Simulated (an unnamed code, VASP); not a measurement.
**W: VASP beside the unnamed code**

```
CELL_PARAMETERS angstrom
2.82701 0.00000 0.00000
-1.41350 2.44826 0.00000
0.00000 0.00000 24.23297
ATOMIC_POSITIONS crystal
W 0.66667 0.33333 0.30950
W 0.33333 0.66667 0.40475
W 0.00000 0.00000 0.50000
W 0.66667 0.33333 0.59525
W 0.33333 0.66667 0.69050
```

Alike in both runs: task single point; functional PBEsol; k mesh 12 × 12 × 1; no spin polarisation.

|  | VASP | unnamed code |
| --- | --- | --- |
| version | VASP 6.6.1 | unnamed code |
| potentials or method | VASP PAW PBE potentials, release 64 (W_sv) | scalar-relativistic, plane waves, PAW |
| plane-wave cutoff (eV) | 520 | 420 |
| occupations | methfessel-paxton of order 1, width 0.2 eV | cold, width 0.2 eV |
| valence electrons in the cell | 70 | 70 |

|  | VASP | unnamed code | unnamed code less VASP |
| --- | --- | --- | --- |
| gap on the k mesh at the Fermi level (eV) | none | none | - |
| rms of the force components (eV/Å) | 0.121 | 0.113 | -0.0077 |

VASP's potentials were made for PBE, not for PBEsol. Atom by atom the forces differ by 0.011 eV/Å (rms over components). A gap of «none» marks a metal or a gap that the smearing closes.

Neither program's run includes spin-orbit coupling.

Cost of the runs:

- unnamed code: 12 s of wall time on 1 thread of an Intel Xeon Platinum 8259CL (Skylake/Cascade Lake), started by `dft run input.yaml --threads 1 --pin off --max-ram 2560MiB --backend cpu --events-out ev --progress --plain --runs-dir out`.

Each time is that of a single run on a shared host, so it is rough. A run may also have computed things that aren't shown. The unnamed code was a development build. These times show the scale of the cost.
